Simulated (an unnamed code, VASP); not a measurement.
## CrTeS in VASP and in the unnamed code

The input INCAR:

```
SYSTEM = CrTeS
  PREC = Accurate
  ENCUT = 520
  EDIFF = 1E-6
  ISMEAR = 0
  SIGMA = 0.01
  LREAL = .False.
  LASPH = .True.
  NELM = 60
  ALGO = Normal
  ISIF = 2
  LWAVE = .False.
  LCHARG = .False.
  LDIPOL = .True.
  IDIPOL = 3
  DIPOL = 0.5 0.5 0.295
  NBANDS = 19
```

Contents of KPOINTS:

```
regular mesh
0
Gamma
  12 12 1
  0 0 0
```

File POSCAR:

```
CrTeS
1.0
    3.2723003767      0.0000000000      0.0000000000
   -1.6361501883      2.8338952550      0.0000000000
    0.0000000000      0.0000000000     30.5502276784
Cr S Te
1 1 1
Direct
    0.3333333333      0.6666666667      0.2994642377
    0.6666666667      0.3333333333      0.3435830407
    0.6666666667      0.3333333333      0.2407431891
```

Input for the unnamed code:

```yaml
crystal:
  lattice:
    - [3.2723003767, 0.0, 0.0]
    - [-1.6361501883, 2.833895255, 0.0]
    - [0.0, 0.0, 30.5502276784]
  atoms:
    - { symbol: Cr, position: [0.3333333333, 0.6666666667, 0.2994642377] }
    - { symbol: S, position: [0.6666666667, 0.3333333333, 0.3435830407] }
    - { symbol: Te, position: [0.6666666667, 0.3333333333, 0.2407431891] }
  periodic: [true, true, false]
kpoints:
  mp_grid: { grid: [12, 12, 1] }
  band_path:
    path: [[0.0, 0.0, 0.0], [0.5, 0.0, 0.0], [0.3333333333, 0.3333333333, 0.0]]
    npoints: 1
hamiltonian:
  xc: lda
scf:
  occupations: { method: fixed }
  n_extra_bands: 4
output:
  forces: true
  stress: true
  eigenvalues: true
```

Alike in both runs: task single point; functional LDA; k mesh 12 × 12 × 1; no spin polarisation.

```csv
,VASP,unnamed code
version,VASP 6.6.1,unnamed code
potentials or method,"VASP PAW LDA potentials, release 64 (Cr_pv, S, Te)","plane waves, PAW"
plane-wave cutoff (eV),520,420
occupations,"gaussian, width 0.01 eV",fixed
valence electrons in the cell,24,36
```

The unnamed code gave:

| Quantity | Value |
| --- | --- |
| gap on the k mesh at the Fermi level (eV) | 0.20 |
| rms of the force components (eV/Å) | 0.192 |

Question: Estimate VASP's values.

Answer: gap on the k mesh at the Fermi level (eV): 0.20; rms of the force components (eV/Å): 0.190.

LDA's correlation is that of Perdew and Zunger in VASP and of Perdew and Wang (1992) in the unnamed code. Atom by atom the forces differ by 0.007 eV/Å (rms over components). VASP's potentials hold 24 valence electrons a cell and the unnamed code's 36, so a difference there can come from the potentials and not from the codes.

Spin-orbit coupling is off throughout.

Time and hardware:

|  | VASP | unnamed code |
| --- | --- | --- |
| wall time | not given | 11 s |
| run on | 1 core | 4 threads |
| processor | Intel Xeon 6975P-C (Granite Rapids) | Intel Xeon at 2.5 GHz (Skylake/Cascade Lake) |
| launch command | `mpirun -np 1 vasp_std > vasp.out` | `dft run input.yaml --threads 4 --pin off --max-ram 5529MiB --backend cpu --events-out ev --progress --plain --runs-dir out` |

Each time is that of a single run on a host shared with other jobs, which can slow it. A time includes anything else that the run computed. The unnamed code was a development build.
